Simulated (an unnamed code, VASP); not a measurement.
**S: VASP beside the unnamed code**

```
S
1.0
     1.94966    1.12563    3.75053
    -1.94966    1.12563    3.75053
     0.00000   -2.25127    3.75053
S
2
Direct
  0.19226 0.19226 0.19226
  0.80774 0.80774 0.80774
```

Alike in both runs: functional PBE; k mesh 6 × 6 × 6; occupations gaussian, width 0.1 eV; no spin polarisation.

The unnamed code relaxed the structure, and its values are those at the end. VASP's run is a single point on that final structure, the one shown.

```csv
,VASP,unnamed code
version,VASP 6.6.1,unnamed code
potentials or method,"VASP PAW PBE potentials, release 64 (S)","scalar-relativistic, plane waves, PAW"
plane-wave cutoff (eV),500,420
valence electrons in the cell,12,12
```

|  | VASP | unnamed code | unnamed code less VASP |
| --- | --- | --- | --- |
| gap on the k mesh at the Fermi level (eV) | none | none | - |
| pressure (GPa) | 0.0 | 0.1 | +0.13 |
| rms of the force components (eV/Å) | 0.002 | 0.008 | +0.0054 |

A gap of «none» marks a metal or a gap that the smearing closes.

Time and hardware:

|  | VASP | unnamed code |
| --- | --- | --- |
| wall time | not given | 2.1 s |
| run on | 1 core | 4 threads |
| processor | Intel Xeon 8259CL | not recorded |
| launch command | `mpirun -np 1 vasp_std > vasp.out` | `dft run input.yaml --threads 4 --pin off --max-ram 8192MiB --backend cpu --events-out ev --progress --plain --runs-dir out` |

Each run was timed once on a host shared with other jobs, which can slow it. The unnamed code's time covers its whole relaxation, of 9 steps. The unnamed code was a development build. These times show the scale of the cost.
